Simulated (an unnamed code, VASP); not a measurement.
## Li4NbO4 in VASP and in the unnamed code

File INCAR:

```
ALGO = Normal ; EDIFF = 1E-6
ENCUT = 750 ; GGA = PS
GGA_COMPAT = False ; ISIF = 2
ISMEAR = 0 ; LASPH = True
LCHARG = True ; LELF = True
LREAL = False ; LVHAR = True
LWAVE = False ; NBANDS = 34
NELM = 120 ; PREC = Accurate
SIGMA = 0.1
```

The input KPOINTS:

```
k-points
0
Gamma
  6 6 6
```

File POSCAR:

```
Li4NbO4
1.0
   -3.8664420000      3.8664420000      1.6667370000
    3.8664420000     -3.8664420000      1.6667370000
    3.8664420000      3.8664420000     -1.6667370000
Li Nb O
4 1 4
Direct
    0.3363680000      0.1588040000      0.4951720000
    0.8411960000      0.3363680000      0.1775640000
    0.1588040000      0.6636320000      0.8224360000
    0.6636320000      0.8411960000      0.5048280000
    0.0000000000      0.0000000000      0.0000000000
    0.7572890000      0.0781890000      0.8354780000
    0.9218110000      0.7572890000      0.6791000000
    0.0781890000      0.2427110000      0.3209000000
    0.2427110000      0.9218110000      0.1645220000
```

Input for the unnamed code:

```yaml
crystal:
  lattice:
    - [-3.866442, 3.866442, 1.666737]
    - [3.866442, -3.866442, 1.666737]
    - [3.866442, 3.866442, -1.666737]
  atoms:
    - { symbol: Li, position: [0.336368, 0.158804, 0.495172] }
    - { symbol: Li, position: [0.841196, 0.336368, 0.177564] }
    - { symbol: Li, position: [0.158804, 0.663632, 0.822436] }
    - { symbol: Li, position: [0.663632, 0.841196, 0.504828] }
    - { symbol: Nb, position: [0.0, 0.0, 0.0] }
    - { symbol: O, position: [0.757289, 0.078189, 0.835478] }
    - { symbol: O, position: [0.921811, 0.757289, 0.6791] }
    - { symbol: O, position: [0.078189, 0.242711, 0.3209] }
    - { symbol: O, position: [0.242711, 0.921811, 0.164522] }
basis:
  ecutwfc: 420
kpoints:
  mp_grid: { grid: [6, 6, 6] }
hamiltonian:
  xc: pbesol
  pseudopotentials: { kind: paw, paw: { folder: soft_1 } }
scf:
  occupations: { method: gaussian, width: 0.1 }
output:
  forces: true
  stress: true
  eigenvalues: true
```

Alike in both runs: task single point; functional PBEsol; k mesh 6 × 6 × 6; occupations gaussian, width 0.1 eV; no spin polarisation.

|  | VASP | unnamed code |
| --- | --- | --- |
| version | VASP 6.6.1 | unnamed code |
| potentials or method | VASP PAW PBE potentials, release 64 (Li_sv, Nb_sv, O) | scalar-relativistic, plane waves, PAW |
| plane-wave cutoff (eV) | 750 | 420 |
| valence electrons in the cell | 49 | 49 |

```csv
,VASP,unnamed code,unnamed code less VASP
pressure (GPa),-6.4,-6.3,+0.10
"traceless stress, the component that is largest in VASP (GPa)",3.03,3.00,-0.033
rms of the force components (eV/Å),0.325,0.316,-0.0082
```

VASP's potentials were made for PBE, not for PBEsol, and the unnamed code warns of the same on its side. Atom by atom the forces differ by 0.009 eV/Å (rms over components).

Run times:

|  | VASP | unnamed code |
| --- | --- | --- |
| wall time | not given | 2.2 s |
| run on | 1 core | 4 threads |
| processor | virtual AMD Turin | Arm Neoverse V2 |
| launch command | `mpirun -np 1 vasp_std > vasp.out` | `dft run input.yaml --threads 4 --pin off --max-ram 8192MiB --backend cpu --events-out ev --progress --plain --runs-dir out` |

Each run was timed once on a shared host, so it is rough. A run may also have computed things that aren't shown. The unnamed code was a development build.
